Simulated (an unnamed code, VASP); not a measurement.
# One calculation of Al3Co2Ni, two programs

```
CELL_PARAMETERS angstrom
2.88031 0.00000 0.00000
0.00000 2.88031 0.00000
0.00000 0.00000 8.55672
ATOMIC_POSITIONS crystal
Al 0.50000 0.50000 0.82972
Al 0.50000 0.50000 0.50000
Al 0.50000 0.50000 0.17028
Co 0.00000 0.00000 0.66702
Co 0.00000 0.00000 0.33298
Ni 0.00000 0.00000 0.00000
```

Alike in both runs: functional PBE; k mesh 6 × 6 × 2; occupations gaussian, width 0.1 eV; collinear spin.

The unnamed code relaxed the structure, and its values are those at the end. VASP's run is a single point on that final structure, the one shown.

|  | VASP | unnamed code |
| --- | --- | --- |
| version | VASP 6.6.1 | unnamed code |
| potentials or method | VASP PAW PBE potentials, release 64 (Al, Co, Ni) | scalar-relativistic, plane waves, PAW |
| plane-wave cutoff (eV) | 600 | 420 |
| valence electrons in the cell | 37 | 61 |

The unnamed code gave:

```
gap on the k mesh at the Fermi level (eV)                     : none
pressure (GPa)                                                : 0.0
rms of the force components (eV/Å)                            : 0.002
net moment per atom (μB)                                      : 0.15
size of the moment on the site where the two differ most (μB) : 0.47
```

What did VASP give for the same quantities?

gap on the k mesh at the Fermi level (eV): none; pressure (GPa): -0.1; rms of the force components (eV/Å): 0.003; net moment per atom (μB): 0.15; size of the moment on the site where the two differ most (μB): 0.46.

Site moments also hang on the region over which each program counts them. A gap of «none» marks a metal or a gap that the smearing closes. VASP's potentials hold 37 valence electrons a cell and the unnamed code's 61, so a difference there can come from the potentials and not from the codes.

The k mesh is coarse, so the values compare programs but aren't converged.

Cost of the runs:

|  | unnamed code | VASP |
| --- | --- | --- |
| wall time | 34 s | not given |
| run on | 1 thread | 1 core |
| processor | Intel Xeon Platinum 8488C (Sapphire Rapids) | virtual AMD Turin |
| launch command | `dft run input.yaml --threads 1 --pin off --max-ram 2560MiB --backend cpu --events-out ev --progress --plain --runs-dir out` | `mpirun -np 1 vasp_std > vasp.out` |

Each time is that of a single run on a host shared with other jobs, which can slow it. The unnamed code's time covers its whole relaxation, of 5 steps. The unnamed code was a development build. These times show the scale of the cost.
